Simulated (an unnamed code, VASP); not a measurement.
**One calculation of HfTe5Mo, two programs**

Contents of INCAR:

```
SYSTEM = HfTe5Mo
PREC     = Accurate       ! precision mode
ENCUT    = 500            ! plane-wave cutoff, eV
EDIFF    = 1E-7           ! SCF threshold, eV
ISMEAR   = 0              ! smearing method
SIGMA    = 0.2            ! smearing width, eV
LREAL    = .FALSE.        ! projectors in reciprocal space
LASPH    = .TRUE.         ! aspherical terms in the spheres
NELM     = 120            ! most SCF steps
ALGO     = Normal         ! electronic algorithm
ISIF     = 3              ! what is computed and relaxed
LWAVE    = .FALSE.        ! write WAVECAR
LCHARG   = .FALSE.        ! write CHGCAR
GGA      = PE             ! functional
IBRION   = 2              ! ionic algorithm
NSW      = 36             ! ionic steps
EDIFFG   = -0.08          ! ionic threshold
GGA_COMPAT= .FALSE.      
NELMIN   = 4
```

The input KPOINTS:

```
regular mesh
0
G
  3 3 3
  0 0 0
```

The input POSCAR:

```
HfTe5Mo
1.0
    0.0000000000      5.0231960000      5.0231960000
    5.0231960000      0.0000000000      5.0231960000
    5.0231960000      5.0231960000      0.0000000000
Hf Te Mo
1 5 1
Direct
    0.5000000000      0.5000000000      0.5000000000
    0.2500000000      0.2500000000      0.2500000000
    0.6313092900      0.6313092900      0.6313092900
    0.6313092900      0.6313092900      0.1060721200
    0.6313092900      0.1060721200      0.6313092900
    0.1060721200      0.6313092900      0.6313092900
    0.7500000000      0.7500000000      0.7500000000
```

Input for the unnamed code:

```yaml
crystal:
  lattice:
    - [0.0, 5.023196, 5.023196]
    - [5.023196, 0.0, 5.023196]
    - [5.023196, 5.023196, 0.0]
  atoms:
    - { symbol: Hf, position: [0.5, 0.5, 0.5] }
    - { symbol: Te, position: [0.25, 0.25, 0.25] }
    - { symbol: Te, position: [0.63130929, 0.63130929, 0.63130929] }
    - { symbol: Te, position: [0.63130929, 0.63130929, 0.10607212] }
    - { symbol: Te, position: [0.63130929, 0.10607212, 0.63130929] }
    - { symbol: Te, position: [0.10607212, 0.63130929, 0.63130929] }
    - { symbol: Mo, position: [0.75, 0.75, 0.75] }
basis:
  ecutwfc: 420
kpoints:
  mp_grid: { grid: [3, 3, 3] }
hamiltonian:
  xc: pbe
scf:
  occupations: { method: gaussian, width: 0.2 }
  lower_state_search: "off"
output:
  forces: true
  stress: true
  eigenvalues: true
relax:
  adjacent_minimum: "off"
  f_tol: 0.08
  max_steps: 16
  cell: { stress_tol: 0.8 }
```

Alike in both runs: task relaxation of cell and atoms; functional PBE; k mesh 3 × 3 × 3; occupations gaussian, width 0.2 eV; no spin polarisation.

|  | VASP | unnamed code |
| --- | --- | --- |
| version | VASP 6.6.1 | unnamed code |
| potentials or method | VASP PAW PBE potentials, release 64 (Hf_pv, Te, Mo_sv) | scalar-relativistic, plane waves, PAW |
| plane-wave cutoff (eV) | 500 | 420 |
| valence electrons in the cell | 54 | 120 |

```tsv
	VASP	unnamed code	unnamed code less VASP
gap on the k mesh at the Fermi level, each at its own relaxed structure (eV)	none	none	-
relaxed volume (Å³/atom)	61.61	60.76	-0.843
relaxed length of the cell vector where the two differ most in proportion (Å)	8.480	8.441	-0.0389
```

A gap of «none» marks a metal or a gap that the smearing closes. VASP's potentials hold 54 valence electrons a cell and the unnamed code's 120, so a difference there can come from the potentials and not from the codes.

The k mesh is coarse, so the values compare programs but aren't converged. Spin-orbit coupling is off throughout. Noted on VASP's run: the volume moved by over 15 %.

Cost of the runs:

|  | unnamed code | VASP |
| --- | --- | --- |
| wall time | 104 s | not given |
| run on | 1 thread | 1 core |
| processor | Intel Xeon Platinum 8259CL (Skylake/Cascade Lake) | AMD EPYC 7R43 (Zen 3) |
| launch command | `dft run input.yaml --threads 1 --pin off --max-ram 2560MiB --backend cpu --events-out ev --progress --plain --runs-dir out` | `mpirun -np 1 vasp_std > vasp.out` |

Each time is that of a single run on a host shared with other jobs, which can slow it. The unnamed code's time covers its whole relaxation, of 10 steps. The unnamed code was a development build. These times show the scale of the cost.
